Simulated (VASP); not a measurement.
# Ge2Sb2Te5 (P-3m1) in VASP: notebook

Runs on Ge2Sb2Te5. Level: LDA. Tasks: single point.

Everything below comes from runs of VASP 6.6.1. Logs are shortened: lines on timing, memory, paths and dates and some standing lists are left out, and cuts for length are marked.

### Step 1. The cell of the first run

It takes space group P-3m1 (No. 164, trigonal). Conventional cell: a = 4.135 Å, b = 4.135 Å, c = 17.335 Å, α = 90.00°, β = 90.00°, γ = 120.00°. Ge (site symmetry 3m) has 3 Te at 2.78 Å and 3 Ge at 2.92 Å within 3.7 Å. Sb (site symmetry 3m) has 6 Te at 2.97 to 3.10 Å within 3.9 Å. Te (site symmetry -3m) has 6 Sb at 3.10 Å and 6 Te at 4.13 Å within 4.2 Å. Within 3.9 Å of Te (site symmetry 3m) lie 3 Sb at 2.97 Å and 3 Te at 3.58 Å. Te (site symmetry 3m) has 3 Ge at 2.78 Å and 3 Te at 3.58 Å within 3.7 Å.

### Step 2. Single point, LDA

INCAR reads:

```
SYSTEM = Ge2Sb2Te5
  PREC = Accurate
  ENCUT = 500
  EDIFF = 1E-6
  ISMEAR = 0
  SIGMA = 0.05
  LREAL = .FALSE.
  LASPH = .TRUE.
  NELM = 120
  ALGO = Normal
  ISIF = 2
  LWAVE = .FALSE.
  LCHARG = .FALSE.
  NBANDS = 44
  GGA_COMPAT = .FALSE.
```

KPOINTS reads:

```
Automatic mesh
0
G
  10 10 2
  0 0 0
```

POSCAR reads:

```
Ge2Sb2Te5
1.0
    4.1349400957      0.0000000000      0.0000000000
   -2.0674700478      3.5809631660      0.0000000000
    0.0000000000      0.0000000000     17.3354223344
Ge Sb Te
2 2 5
Direct
    0.3333333333      0.6666666667      0.4514350620
    0.6666666667      0.3333333333      0.5485649380
    0.3333333333      0.6666666667      0.1137935031
    0.6666666667      0.3333333333      0.8862064969
    0.0000000000      0.0000000000      0.0000000000
    0.3333333333      0.6666666667      0.7847686749
    0.6666666667      0.3333333333      0.2152313251
    0.0000000000      0.0000000000      0.3691829141
    0.0000000000      0.0000000000      0.6308170859
```

Potentials or basis: VASP PAW LDA potentials, release 64 (Ge_d, Sb, Te).

On the command line:

```bash
cat potpaw_LDA.64/Ge_d/POTCAR potpaw_LDA.64/Sb/POTCAR potpaw_LDA.64/Te/POTCAR > POTCAR
mpirun -np 1 vasp_std > vasp.out
```

OUTCAR:

```text
SYSTEM = Ge2Sb2Te5
   PREC = Accurate
   ENCUT = 500
   EDIFF = 1E-6
   ISMEAR = 0
   LREAL = .FALSE.
   LASPH = .TRUE.
   NELM = 120
   ISIF = 2

 ion  position               nearest neighbor table
   1  0.333  0.667  0.451-   8 2.78   8 2.78   8 2.78
   2  0.667  0.333  0.549-   9 2.78   9 2.78   9 2.78
   3  0.333  0.667  0.114-   7 2.97   7 2.97   7 2.97   5 3.10   5 3.10   5 3.10
   4  0.667  0.333  0.886-   6 2.97   6 2.97   6 2.97   5 3.10   5 3.10   5 3.10
   5  0.000  0.000  0.000-   3 3.10   4 3.10   3 3.10   4 3.10   4 3.10   3 3.10
   6  0.333  0.667  0.785-   4 2.97   4 2.97   4 2.97   9 3.58   9 3.58   9 3.58
   7  0.667  0.333  0.215-   3 2.97   3 2.97   3 2.97   8 3.58   8 3.58   8 3.58
   8  0.000  0.000  0.369-   1 2.78   1 2.78   1 2.78   7 3.58   7 3.58   7 3.58
   9  0.000  0.000  0.631-   2 2.78   2 2.78   2 2.78   6 3.58   6 3.58   6 3.58

  LATTYP: Found a hexagonal cell.
 ALAT       =     4.1349400957
 C/A-ratio  =     4.1924240577

  Lattice vectors:

 A1 = (   4.1349400957,   0.0000000000,   0.0000000000)
 A2 = (  -2.0674700478,   3.5809631660,   0.0000000000)
 A3 = (   0.0000000000,   0.0000000000,  17.3354223344)

Analysis of symmetry for initial positions (statically):
=====================================================================
 Subroutine PRICEL returns:
 Original cell was already a primitive cell.

 Routine SETGRP: Setting up the symmetry group for a
 hexagonal supercell.

 Subroutine GETGRP returns: Found 12 space group operations
 (whereof 12 operations were pure point group operations)
 out of a pool of 24 trial point group operations.

The static configuration has the point symmetry D_3d.

Analysis of symmetry for dynamics (positions and initial velocities):
=====================================================================
 Subroutine PRICEL returns:
 Original cell was already a primitive cell.

 Routine SETGRP: Setting up the symmetry group for a
 hexagonal supercell.

 Subroutine GETGRP returns: Found 12 space group operations
 (whereof 12 operations were pure point group operations)
 out of a pool of 24 trial point group operations.

The dynamic configuration has the point symmetry D_3d.

 Subroutine INISYM returns: Found 12 space group operations
 (whereof 12 operations are pure point group operations),
 and found     1 'primitive' translations

----------------------------------------------------------------------------------------

                                     Primitive cell

  volume of cell :     256.6868

  direct lattice vectors                    reciprocal lattice vectors
     4.134940096  0.000000000  0.000000000     0.241841472  0.139627239  0.000000000
    -2.067470048  3.580963166  0.000000000     0.000000000  0.279254478  0.000000000
     0.000000000  0.000000000 17.335422334     0.000000000  0.000000000  0.057685355

  length of vectors
     4.134940096  4.134940096 17.335422334     0.279254478  0.279254478  0.057685355

  position of ions in fractional coordinates (direct lattice)
     0.333333333  0.666666667  0.451435062
     0.666666667  0.333333333  0.548564938
     0.333333333  0.666666667  0.113793503
     0.666666667  0.333333333  0.886206497
     0.000000000  0.000000000  0.000000000
     0.333333333  0.666666667  0.784768675
     0.666666667  0.333333333  0.215231325
     0.000000000  0.000000000  0.369182914
     0.000000000  0.000000000  0.630817086

  ion indices of the primitive-cell ions
   primitive index   ion index
                 1           1
                 2           2
                 3           3
                 4           4
                 5           5
                 6           6
                 7           7
                 8           8
                 9           9

----------------------------------------------------------------------------------------

 KPOINTS: Automatic mesh

Automatic generation of k-mesh.
 Grid dimensions read from file:
 generate k-points for:   10   10    2

 Generating k-lattice:

  Cartesian coordinates                     Fractional coordinates (reciprocal lattice)
     0.024184147  0.013962724  0.000000000     0.100000000 -0.000000000  0.000000000
     0.000000000  0.027925448  0.000000000     0.000000000  0.100000000  0.000000000
     0.000000000  0.000000000  0.028842678     0.000000000  0.000000000  0.500000000

  Length of vectors
     0.027925448  0.027925448  0.028842678

  Shift w.r.t. Gamma in fractional coordinates (k-lattice)
     0.000000000  0.000000000  0.000000000

 Subroutine IBZKPT returns following result:
 ===========================================

 Found     28 irreducible k-points:

 Following reciprocal coordinates:
            Coordinates               Weight
  0.000000  0.000000  0.000000      1.000000
  0.100000  0.000000  0.000000      6.000000
  0.200000  0.000000  0.000000      6.000000
  0.300000  0.000000  0.000000      6.000000
  0.400000  0.000000  0.000000      6.000000
  0.500000  0.000000  0.000000      3.000000
[... 16 lines left out ...]
  0.300000  0.100000  0.500000     12.000000
  0.400000  0.100000  0.500000     12.000000
 [... further k-points ...]
   k-points           NKPTS =     28   k-points in BZ     NKDIM =     28   number of bands    NBANDS=     44
   number of dos      NEDOS =    301   number of ions     NIONS =      9
   total plane-waves  NPLWV = 113400
   dimension x,y,z NGX =    30 NGY =   30 NGZ =  126
   dimension x,y,z NGXF=    60 NGYF=   60 NGZF=  252
   ions per type =               2   2   5
   NGX,Y,Z   is equivalent  to a cutoff of  12.06, 12.06, 12.08 a.u.
   NGXF,Y,Z  is equivalent  to a cutoff of  24.12, 24.12, 24.17 a.u.
 SYSTEM =  Ge2Sb2Te5
   PREC   = accura    normal or accurate (medium, high low for compatibility)
   ISTART =      0    job   : 0-new  1-cont  2-samecut
   ICHARG =      2    charge: 1-file 2-atom 10-const
   ISPIN  =      1    spin polarized calculation?
   LNONCOLLINEAR =      F non collinear calculations
   LSORBIT =      F    spin-orbit coupling
   LASPH  =      T    aspherical Exc in radial PAW
   ENCUT  =  500.0 eV  36.75 Ry    6.06 a.u.   7.54  7.54 31.61*2*pi/ulx,y,z
   NELM   =    120;   NELMIN=  2; NELMDL= -5     # of ELM steps
   EDIFF  = 0.1E-05   stopping-criterion for ELM
   LREAL  =      F    real-space projection
   EDIFFG = 0.1E-04   stopping-criterion for IOM
   NSW    =      0    number of steps for IOM
   IBRION =     -1    ionic relax: 0-MD 1-quasi-New 2-CG
   NFREE  =      0    steps in history (QN), initial steepest desc. (CG)
   ISIF   =      2    stress and relaxation
   ISYM   =      2    0-nonsym 1-usesym 2-fastsym
   POTIM  = 0.5000    time-step for ionic-motion
   TEBEG  =    0.0;   TEEND  =   0.0 temperature during run
   PSTRESS=    0.0 pullay stress
   NELECT =      68.0000    total number of electrons
   NUPDOWN=      -1.0000    fix difference up-down
   EMIN   =  10.00;   EMAX   =-10.00  energy-range for DOS
   EFERMI =   0.00;   METHOD = LEGACY
   ISMEAR =     0;   SIGMA  =   0.05  broadening in eV -4-tet -1-fermi 0-gaus
   EFERMI_NEDOS =   21; number of points for ismear=-14 and -15
   IALGO  =     38    algorithm
   IMIX   =      4    mixing-type and parameters
     AMIX     =   0.40;   BMIX     =  1.00
     AMIX_MAG =   1.60;   BMIX_MAG =  1.00
  volume/ion in A,a.u.               =      28.52       192.47
  Fermi-wavevector in a.u.,A,eV,Ry     =   1.051421  1.986898 15.041051  1.105486
  Thomas-Fermi vector in A             =   2.186463
   LORBIT       =      0    0 simple, 1 ext, 2 COOP (PROOUT), +10 PAW based schemes
   GGA     = CA    functional components
   LHFCALC =     F    Hartree Fock is set to
   AEXX    =    0.0000 exact exchange contribution
   IVDW    =     0    specifies the selected vdW correction
   LEPSILON=     F    determine dielectric tensor
   LRPA    =     F    only Hartree local field effects (RPA)
 non-spin polarized calculation
 Gauss-broadening in eV      SIGMA  =   0.05
  energy-cutoff  :      500.00
  volume of cell :      256.69
 maximum number of plane-waves:      6557
   NGX = 15   NGY = 15   NGZ = 63

 number of electron      67.9999980 magnetization

 Free energy of the ion-electron system (eV)
  ---------------------------------------------------
  ext. energy  EPLUGINS =         0.00000000
  ---------------------------------------------------
  free energy    TOTEN  =       -39.76434271 eV

  energy without entropy =      -39.76345518  energy(sigma->0) =      -39.76389895

 E-fermi :   6.9279     XC(G=0):  -9.9110

 val. band max:        6.9251359681   @ k =   0.0000   0.0000   0.5000
 cond. band min:       6.9290128660   @ k =   0.0000   0.0000   0.0000
 fundamental gap:      0.0038768979
 Fermi energy:         6.9278596440

 k-point     1 :       0.0000    0.0000    0.0000
  band No.  band energies     occupation
      1     -18.2621      2.00000
      2     -18.2621      2.00000
      3     -18.2298      2.00000
      4     -18.2298      2.00000
      5     -18.2158      2.00000
      6     -18.1925      2.00000
[... 36 lines left out ...]
     43       8.8081      0.00000
     44       9.3423      0.00000

 k-point     2 :       0.1000    0.0000    0.0000
  band No.  band energies     occupation
      1     -18.2618      2.00000
      2     -18.2607      2.00000
      3     -18.2296      2.00000
      4     -18.2286      2.00000
      5     -18.2152      2.00000
      6     -18.1933      2.00000
[... 36 lines left out ...]
     43       9.2022      0.00000
     44       9.5967      0.00000

 k-point     3 :       0.2000    0.0000    0.0000
  band No.  band energies     occupation
      1     -18.2609      2.00000
      2     -18.2566      2.00000
      3     -18.2293      2.00000
      4     -18.2252      2.00000
      5     -18.2133      2.00000
      6     -18.1955      2.00000
[... 976 lines left out ...]
     43      10.1570      0.00000
     44      10.4530      0.00000

 k-point    24 :       0.4000    0.1000    0.5000
  band No.  band energies     occupation
      1     -18.2596      2.00000
      2     -18.2390      2.00000
      3     -18.2246      2.00000
      4     -18.2146      2.00000
      5     -18.2117      2.00000
      6     -18.2066      2.00000
[... 36 lines left out ...]
     43      10.0131      0.00000
     44      10.5434      0.00000

 [... further k-points ...]

------------------------ aborting loop because EDIFF is reached ----------------------------------------

  FORCE on cell =-STRESS in cart. coord.  units (eV):
  Direction    XX          YY          ZZ          XY          YZ          ZX
  --------------------------------------------------------------------------------------
  -------------------------------------------------------------------------------------
  Total        0.2168484      0.2168484      0.1736178      0.0000000      0.0000000     -0.0000000
  in kB        1.3535156      1.3535156      1.0836809      0.0000000      0.0000000     -0.0000000
  external PRESSURE =       1.2635707 kB  Pullay stress =       0.0000000 kB

 VOLUME and BASIS-vectors are now :
 -----------------------------------------------------------------------------
  energy-cutoff  :      500.00
  volume of cell :      256.69
      direct lattice vectors                 reciprocal lattice vectors
     4.134940096  0.000000000  0.000000000     0.241841472  0.139627239  0.000000000
    -2.067470048  3.580963166  0.000000000     0.000000000  0.279254478  0.000000000
     0.000000000  0.000000000 17.335422334     0.000000000  0.000000000  0.057685355

 POSITION                                       TOTAL-FORCE (eV/Angst)
 -----------------------------------------------------------------------------------
     -0.00000      2.38731      7.82582         0.000000     -0.000000      0.029804
      2.06747      1.19365      9.50960         0.000000     -0.000000     -0.029804
     -0.00000      2.38731      1.97266        -0.000000     -0.000000      0.161477
      2.06747      1.19365     15.36276         0.000000     -0.000000     -0.161477
      0.00000      0.00000      0.00000        -0.000000     -0.000000      0.000000
     -0.00000      2.38731     13.60430        -0.000000     -0.000000      0.064483
      2.06747      1.19365      3.73113        -0.000000      0.000000     -0.064483
      0.00000      0.00000      6.39994        -0.000000      0.000000     -0.035318
      0.00000      0.00000     10.93548         0.000000      0.000000      0.035318
 -----------------------------------------------------------------------------------
    total drift:                                0.000000      0.000000      0.000000

  FREE ENERGIE OF THE ION-ELECTRON SYSTEM (eV)
  ---------------------------------------------------
  free  energy   TOTEN  =       -39.7643427131 eV

  energy  without entropy=      -39.7634551793  energy(sigma->0) =      -39.76389895
```

It took 7.1 min on 1 thread of Oxide Virtual Turin-like, shared host; peak memory 0.4 GiB.

What came out:

```yaml
Free_energy: -39.7643 eV
Pressure: 0.1 GPa
Largest_force: 0.161 eV/Å
Band_gap_on_the_k_mesh: 0.02 eV (least direct gap 0.25 eV)
```

Forces on the atoms (eV/Å):
```
Ge   0.000  0.000  0.030
Ge   0.000  0.000 -0.030
Sb   0.000  0.000  0.161
Sb   0.000  0.000 -0.161
Te   0.000  0.000  0.000
Te   0.000  0.000  0.064
Te   0.000  0.000 -0.064
Te   0.000  0.000 -0.035
Te   0.000  0.000  0.035
```

Caveat: the smearing spreads over this small gap; spin-orbit coupling is left out, which moves the levels of the heavy elements.

(Part 1 of 2 ends here.)
